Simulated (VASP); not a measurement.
Here is a VASP 6.6.1 calculation.

File INCAR:

```
SYSTEM = SbC30
  PREC = Accurate
  ENCUT = 520
  EDIFF = 1E-6
  ISMEAR = 0
  SIGMA = 0.01
  LREAL = Auto
  LASPH = .True.
  NELM = 120
  ALGO = Normal
  ISIF = 2
  LWAVE = .False.
  LCHARG = .False.
  GGA = PE
  NELECT = 124.0
  NBANDS = 84
  GGA_COMPAT = .False.
```

Contents of KPOINTS:

```
Automatic mesh
0
Gamma
  1 1 1
  0.25 0.25 0.25
```

The input POSCAR:

```
SbC30
1.0
   -3.5716218700      3.5716218700      3.5716218700
    3.5716218700     -3.5716218700      3.5716218700
    3.5716218700      3.5716218700     -3.5716218700
C Sb
30 1
Direct
    0.0040488894      0.0044359944      0.0040488894
    0.0040488894      0.2540488894      0.7544359944
    0.0009330221      0.5022878736      0.5071110117
    0.0009330221      0.7571110117      0.2522878736
    0.2558151848      0.0055442138      0.7555442138
    0.2522878736      0.2509330221      0.5071110117
    0.2522878736      0.7571110117      0.0009330221
    0.5003274644      0.0283878314      0.5003274644
    0.5071110117      0.2509330221      0.2522878736
    0.5071110117      0.5022878736      0.0009330221
    0.5003274644      0.7503274644      0.7783878314
    0.7555442138      0.0055442138      0.2558151848
    0.7544359944      0.2540488894      0.0040488894
    0.7555442138      0.5058151848      0.7555442138
    0.7783878314      0.7503274644      0.5003274644
    0.0036294152      0.0040185272      0.7540185272
    0.0025208184      0.2525208184      0.5022502239
   -0.0203284166      0.5077384581      0.2577384581
    0.0025208184      0.7522502239      0.0025208184
    0.2509533063      0.0071275230      0.5057770084
    0.2577384581      0.2296715834      0.2577384581
    0.2577384581      0.5077384581     -0.0203284166
    0.2509533063      0.7557770084      0.7571275230
    0.5057770084      0.0071275230      0.2509533063
    0.5022502239      0.2525208184      0.0025208184
    0.5057770084      0.5009533063      0.7571275230
    0.7540185272      0.0040185272      0.0036294152
    0.7540185272      0.2536294152      0.7540185272
    0.7571275230      0.5009533063      0.5057770084
    0.7571275230      0.7557770084      0.2509533063
    0.3790335342      0.6290335342      0.3790335342
```

Potentials or basis: VASP PAW PBE potentials, release 64 (C, Sb).

Launch:

```console
$ cat potpaw_PBE.64/C/POTCAR potpaw_PBE.64/Sb/POTCAR > POTCAR
$ mpirun -np 1 vasp_std > vasp.out
```

(1) What does it give for the largest force?

## Answers

(1) 0.102 eV/Å.

Caveat: the k points lie up to 1.24 Å⁻¹ apart, too coarse for converged energies, forces and pressures; the cell carries a net charge on a neutralising background, which shifts energy and pressure.

The PBE single point behind this (31 atoms in its input) needed 98 s of wall time on one MPI rank of Intel Xeon 8259CL. The host was shared with other jobs.
